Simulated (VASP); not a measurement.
# FH in VASP: single point with PBE

Aim: the single point of FH with PBE.

All numbers are computed with VASP 6.6.1; they aren't measurements. Logs are shortened: lines on timing, memory, paths and dates and some standing lists are left out, and cuts for length are marked.

### Step 1. The cell of the first run

The cell holds a molecule in a box, 2 atoms: a = 15.000 Å, b = 15.500 Å, c = 16.000 Å, α = 90.00°, β = 90.00°, γ = 90.00°.

### Step 2. Single point, PBE

File INCAR:

```
SYSTEM = HF
PREC = Accurate ; ENCUT = 520
EDIFF = 1E-6 ; ISMEAR = 0
SIGMA = 0.005 ; LREAL = .FALSE.
LASPH = .TRUE. ; NELM = 120
ALGO = Normal ; ISIF = 2
LWAVE = .FALSE. ; LCHARG = .FALSE.
GGA = PE ; ISYM = 0
NBANDS = 11 ; GGA_COMPAT = .FALSE.
NELMDL = -8
```

File KPOINTS:

```
Automatic mesh
0
G
  1 1 1
  0 0 0
```

File POSCAR:

```
HF
1.0
   15.0000000000      0.0000000000      0.0000000000
    0.0000000000     15.5000000000      0.0000000000
    0.0000000000      0.0000000000     16.0000000000
F H
1 1
Direct
    0.4750269043      0.4989741923      0.4826943766
    0.5249730957      0.5010258077      0.5173056234
```

Potentials or basis: VASP PAW PBE potentials, release 64 (F, H).

Command:

```bash
cat potpaw_PBE.64/F/POTCAR potpaw_PBE.64/H/POTCAR > POTCAR
mpirun -np 1 vasp_gam > vasp.out
```

OUTCAR:

```text
SYSTEM = HF
   PREC = Accurate
   ENCUT = 520
   EDIFF = 1E-6
   ISMEAR = 0
   LREAL = .FALSE.
   LASPH = .TRUE.
   NELM = 120
   ISIF = 2
   GGA = PE
   ISYM = 0
   NELMDL = -8

 ion  position               nearest neighbor table
   1  0.475  0.499  0.483-   2 0.93
   2  0.525  0.501  0.517-   1 0.93

IMPORTANT INFORMATION: All symmetrisations will be switched off!
NOSYMM: (Re-)initialisation of all symmetry stuff for point group C_1.

----------------------------------------------------------------------------------------

                                     Primitive cell

  volume of cell :    3720.0000

  direct lattice vectors                    reciprocal lattice vectors
    15.000000000  0.000000000  0.000000000     0.066666667  0.000000000  0.000000000
     0.000000000 15.500000000  0.000000000     0.000000000  0.064516129  0.000000000
     0.000000000  0.000000000 16.000000000     0.000000000  0.000000000  0.062500000

  length of vectors
    15.000000000 15.500000000 16.000000000     0.066666667  0.064516129  0.062500000

  position of ions in fractional coordinates (direct lattice)
     0.475026904  0.498974192  0.482694377
     0.524973096  0.501025808  0.517305623

  ion indices of the primitive-cell ions
   primitive index   ion index
                 1           1
                 2           2

----------------------------------------------------------------------------------------

 KPOINTS: Automatic mesh

Automatic generation of k-mesh.
 Grid dimensions read from file:
 generate k-points for:    1    1    1

 Generating k-lattice:

  Cartesian coordinates                     Fractional coordinates (reciprocal lattice)
     0.066666667  0.000000000  0.000000000     1.000000000  0.000000000  0.000000000
     0.000000000  0.064516129  0.000000000     0.000000000  1.000000000  0.000000000
     0.000000000  0.000000000  0.062500000     0.000000000  0.000000000  1.000000000

  Length of vectors
     0.066666667  0.064516129  0.062500000

  Shift w.r.t. Gamma in fractional coordinates (k-lattice)
     0.000000000  0.000000000  0.000000000

 Subroutine IBZKPT returns following result:
 ===========================================

 Found      1 irreducible k-points:

 Following reciprocal coordinates:
            Coordinates               Weight
  0.000000  0.000000  0.000000      1.000000
   k-points           NKPTS =      1   k-points in BZ     NKDIM =      1   number of bands    NBANDS=     11
   number of dos      NEDOS =    301   number of ions     NIONS =      2
   total plane-waves  NPLWV = ******
   dimension x,y,z NGX =   112 NGY =  120 NGZ =  120
   dimension x,y,z NGXF=   224 NGYF=  240 NGZF=  240
   ions per type =               1   1
   NGX,Y,Z   is equivalent  to a cutoff of  12.41, 12.87, 12.47 a.u.
   NGXF,Y,Z  is equivalent  to a cutoff of  24.83, 25.74, 24.94 a.u.
 SYSTEM =  HF
   PREC   = accura    normal or accurate (medium, high low for compatibility)
   ISTART =      0    job   : 0-new  1-cont  2-samecut
   ICHARG =      2    charge: 1-file 2-atom 10-const
   ISPIN  =      1    spin polarized calculation?
   LNONCOLLINEAR =      F non collinear calculations
   LSORBIT =      F    spin-orbit coupling
   LASPH  =      T    aspherical Exc in radial PAW
   ENCUT  =  520.0 eV  38.22 Ry    6.18 a.u.  27.89 28.82 29.75*2*pi/ulx,y,z
   NELM   =    120;   NELMIN=  2; NELMDL= -8     # of ELM steps
   EDIFF  = 0.1E-05   stopping-criterion for ELM
   LREAL  =      F    real-space projection
   EDIFFG = 0.1E-04   stopping-criterion for IOM
   NSW    =      0    number of steps for IOM
   IBRION =     -1    ionic relax: 0-MD 1-quasi-New 2-CG
   NFREE  =      0    steps in history (QN), initial steepest desc. (CG)
   ISIF   =      2    stress and relaxation
   ISYM   =      0    0-nonsym 1-usesym 2-fastsym
   POTIM  = 0.5000    time-step for ionic-motion
   TEBEG  =    0.0;   TEEND  =   0.0 temperature during run
   PSTRESS=    0.0 pullay stress
   NELECT =       8.0000    total number of electrons
   NUPDOWN=      -1.0000    fix difference up-down
   EMIN   =  10.00;   EMAX   =-10.00  energy-range for DOS
   EFERMI =   0.00;   METHOD = LEGACY
   ISMEAR =     0;   SIGMA  =   0.01  broadening in eV -4-tet -1-fermi 0-gaus
   EFERMI_NEDOS =   21; number of points for ismear=-14 and -15
   IALGO  =     38    algorithm
   IMIX   =      4    mixing-type and parameters
     AMIX     =   0.40;   BMIX     =  1.00
     AMIX_MAG =   1.60;   BMIX_MAG =  1.00
  volume/ion in A,a.u.               =    1860.00     12551.90
  Fermi-wavevector in a.u.,A,eV,Ry     =   0.211312  0.399321  0.607537  0.044653
  Thomas-Fermi vector in A             =   0.980203
   LORBIT       =      0    0 simple, 1 ext, 2 COOP (PROOUT), +10 PAW based schemes
   GGA     = PE    functional components
   LHFCALC =     F    Hartree Fock is set to
   AEXX    =    0.0000 exact exchange contribution
   IVDW    =     0    specifies the selected vdW correction
   LEPSILON=     F    determine dielectric tensor
   LRPA    =     F    only Hartree local field effects (RPA)
 non-spin polarized calculation
 Gauss-broadening in eV      SIGMA  =   0.01
  energy-cutoff  :      520.00
  volume of cell :     3720.00
 maximum number of plane-waves:     50071
 NGX is ok and might be reduce to   112

 number of electron       8.0000000 magnetization

 Free energy of the ion-electron system (eV)
  ---------------------------------------------------
  ext. energy  EPLUGINS =         0.00000000
  ---------------------------------------------------
  free energy    TOTEN  =        -7.89118303 eV

  energy without entropy =       -7.89118303  energy(sigma->0) =       -7.89118303

 E-fermi :  -9.5028     XC(G=0):  -0.1338

 val. band max:       -9.5802450609   @ k =   0.0000   0.0000   0.0000
 cond. band min:      -1.0302047097   @ k =   0.0000   0.0000   0.0000
 fundamental gap:      8.5500403512
 Fermi energy:        -9.5027561028

 k-point     1 :       0.0000    0.0000    0.0000
  band No.  band energies     occupation
      1     -30.0493      2.00000
      2     -13.3451      2.00000
      3      -9.5803      2.00000
      4      -9.5802      2.00000
      5      -1.0302      0.00000
      6       0.0676      0.00000
      7       0.5079      0.00000
      8       0.5344      0.00000
      9       0.5820      0.00000
     10       0.5920      0.00000
     11       0.6363      0.00000

------------------------ aborting loop because EDIFF is reached ----------------------------------------

  FORCE on cell =-STRESS in cart. coord.  units (eV):
  Direction    XX          YY          ZZ          XY          YZ          ZX
  --------------------------------------------------------------------------------------
  -------------------------------------------------------------------------------------
  Total        0.1253476     -0.0637919      0.0396345      0.0083351      0.0059148      0.1431113
  in kB        0.0539863     -0.0274747      0.0170703      0.0035899      0.0025474      0.0616370
  external PRESSURE =       0.0145273 kB  Pullay stress =       0.0000000 kB

 VOLUME and BASIS-vectors are now :
 -----------------------------------------------------------------------------
  energy-cutoff  :      520.00
  volume of cell :     3720.00
      direct lattice vectors                 reciprocal lattice vectors
    15.000000000  0.000000000  0.000000000     0.066666667  0.000000000  0.000000000
     0.000000000 15.500000000  0.000000000     0.000000000  0.064516129  0.000000000
     0.000000000  0.000000000 16.000000000     0.000000000  0.000000000  0.062500000

 POSITION                                       TOTAL-FORCE (eV/Angst)
 -----------------------------------------------------------------------------------
      7.12540      7.73410      7.72311        -0.252537     -0.010455     -0.187217
      7.87460      7.76590      8.27689         0.252537      0.010455      0.187217
 -----------------------------------------------------------------------------------
    total drift:                                0.000504      0.000473     -0.001231

  FREE ENERGIE OF THE ION-ELECTRON SYSTEM (eV)
  ---------------------------------------------------
  free  energy   TOTEN  =        -7.8911830273 eV

  energy  without entropy=       -7.8911830273  energy(sigma->0) =       -7.89118303
```

Wall time 7.4 min (1 thread of Intel Xeon Platinum 8259CL at 2.50GHz (Skylake/Cascade Lake), shared host); peak memory 2.1 GiB.

Results:

* Free energy: -7.8912 eV
* Largest force: 0.315 eV/Å
* Gap between the frontier levels: 8.55 eV

Forces on the atoms (eV/Å):
```
F   -0.253 -0.010 -0.187
H    0.253  0.010  0.187
```
